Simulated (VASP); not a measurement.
# Mn2RuSe4: single point with PBE

Crystal: Mn2RuSe4.

```
Mn Ru Se
1.0
     5.74013    0.00000    0.00000
    -2.87007    4.97110    0.00000
     0.00000    0.00000    8.87972
Mn Ru Se
2 1 4
Direct
  0.00000 0.00000 0.76761
  0.00000 0.00000 0.23239
  0.00000 0.00000 0.00000
  0.50000 0.00000 0.50000
  0.00000 0.50000 0.50000
  0.50000 0.50000 0.50000
  0.00000 0.00000 0.50000
```

The cell was generated, and may not be a known phase.

```
Program                : VASP 6.6.1
Task                   : single point
Functional             : PBE
Potentials or basis    : VASP PAW PBE potentials, release 64 (Mn_pv, Ru_pv, Se)
Cutoff                 : 520 eV
k mesh                 : 3 × 3 × 2
Occupations            : gaussian, width 0.15 eV
Spin                   : collinear spin, ferromagnetic start
Starting moments       : [4.0, 4.0, 1.0, 0.0, 0.0, 0.0, 0.0] μB
Dipole correction      : no
Further INCAR settings : ALGO = Normal; EDIFF = 1e-06; NBANDS = 45
```

```json
{
 "Pressure": "0.3 GPa",
 "Largest force": "0.352 eV/Å",
 "Net moment": "4.64 μB per cell",
 "Site moments": "Mn +2.69; Ru -0.92; Se +0.00, -0.03 (each value once) μB",
 "Valence electrons inside the program's atomic spheres": "Mn 11.67; Ru 12.73; Se 3.66, 3.81 (each value once)"
}
```

Forces on the atoms (eV/Å):
```
Mn   0.000  0.000 -0.352
Mn   0.000  0.000  0.352
Ru   0.000  0.000  0.000
Se   0.000  0.000  0.000
Se   0.000  0.000  0.000
Se   0.000  0.000  0.000
Se   0.000  0.000  0.000
```

Stress tensor (GPa, compression positive):
```
-0.02  0.00  0.00
 0.00 -0.02  0.00
 0.00  0.00  0.95
```

Levels at points of the mesh, in eV from the Fermi level:
Spin up:
```tsv
k point	band 32	band 33	band 34	band 35	band 36	band 37	band 38	band 39
(0.00, 0.00, 0.00)	-0.09	-0.09	0.23	0.23	0.56	1.13	1.13	1.31
(0.00, 0.00, 0.50)	-0.08	-0.08	0.08	0.34	0.34	0.75	1.31	1.41
```
Spin down:
| k point | band 26 | band 27 | band 28 | band 29 | band 30 | band 31 | band 32 | band 33 | band 34 | band 35 |
| --- | --- | --- | --- | --- | --- | --- | --- | --- | --- | --- |
| (0.00, 0.00, 0.00) | -0.77 | -0.36 | -0.36 | 1.04 | 1.05 | 1.05 | 1.13 | 1.13 | 1.21 | 1.21 |
| (0.00, 0.00, 0.50) | -0.68 | -0.44 | -0.44 | 0.41 | 0.72 | 0.72 | 0.96 | 0.96 | 1.00 | 1.29 |

Run time: 3.1 min on 1 thread of Intel(R) Xeon(R) Platinum 8375C CPU @ 2.90GHz (Ice Lake), with other jobs on the host, peak memory 0.56 GiB.

Caveat: the k points lie up to 0.42 Å⁻¹ apart; atoms lie so close that the PAW spheres overlap strongly, which falsifies energies and pressures; semilocal functionals often make such compounds metallic where correlation or magnetic order opens a gap, which also shifts bond lengths; the run started ferromagnetic, and an antiferromagnetic order may lie lower in energy. With open d or f shells a metallic result of PBE can be an artefact of self-interaction; +U or a hybrid may open a gap.
